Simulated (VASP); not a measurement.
A run of VASP 6.6.1:

Contents of INCAR:

```
SYSTEM = Sr
  ALGO = Normal
  EDIFF = 1E-7
  EDIFFG = -0.01
  ENCUT = 500
  GGA_COMPAT = .False.
  IBRION = 2
  ISIF = 3
  ISMEAR = -1
  LASPH = .True.
  LCHARG = .False.
  LREAL = .False.
  LWAVE = .False.
  NELM = 120
  NELMIN = 4
  NSW = 80
  PREC = Accurate
  SIGMA = 0.05
```

The input KPOINTS:

```
k-points
0
Gamma
  11 11 11
  0 0 0
```

File POSCAR:

```
Sr
1.0
    0.0000000000      3.0423500000      3.0423500000
    3.0423500000      0.0000000000      3.0423500000
    3.0423500000      3.0423500000      0.0000000000
Sr
1
Direct
    0.0000000000      0.0000000000      0.0000000000
```

Potentials or basis: VASP PAW LDA potentials, release 64 (Sr_sv).

Command:

```sh
$ cat potpaw_LDA.64/Sr_sv/POTCAR > POTCAR
$ mpirun -np 1 vasp_std > vasp.out
```

Hardware: 1 thread of Intel(R) Xeon(R) Processor (Emerald Rapids), with other jobs on the host.

Q: How long does it take, and how much memory?

A: Run time: 36 s on 1 thread of Intel(R) Xeon(R) Processor (Emerald Rapids) (shared host), peak memory 0.18 GiB. Counts: scf iterations 40, k points 56, ion steps 4.
